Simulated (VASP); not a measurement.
Runs of VASP 6.6.1 on CsH. The structure is that of space group Fm-3m (No. 225), or close to it. The cells are those of the table. 

```csv
task,spin,cell,cutoff (eV),gap on the mesh (eV),pressure (GPa)
relaxation of the atoms,off,"atoms relaxed from a = 4.448 Å, angles 60.0°, 2 atoms",520,2.61,0.5
single point,"non-collinear, zero start, SOC","a = 4.509 Å, angles 60.0°, 2 atoms",520,-,0.0
relaxation of cell and atoms,off,"relaxed from a = 4.509 Å, angles 60.0°, 2 atoms",600,2.67,0.0
relaxation of the atoms,off,"atoms relaxed from a = 4.416 Å, angles 60.0°, 2 atoms",520,(a),0.7
```

Alike in all rows: level r2SCAN; potentials or basis VASP PAW PBE potentials, release 64 (Cs_sv, H); k mesh 8 × 8 × 8; smearing fermi-dirac 0.02 eV.

Q: Estimate the missing entries.

A: (a) 2.59.

Caveats: the PAW data sets were made with another functional, which shifts forces and pressure a little; spin-orbit coupling is left out, which moves the levels of the heavy elements (at least some runs); the relaxation stopped at its first step, so nothing moved (at least some runs).

A k mesh can miss the band edges, and rows without SOC leave out spin-orbit coupling on Cs.

Wall-clock times with 2 atoms in the input: r2SCAN relaxation (2 runs), 47 to 52 s each; r2SCAN cell relaxation, 2.1 min; r2SCAN single point with spin-orbit coupling, 6.2 min. They ran on one MPI rank of AMD EPYC 9R45 (Zen 5). The times give a sense of scale, and aren't a controlled comparison. The hosts were shared with other jobs, which can slow a run.
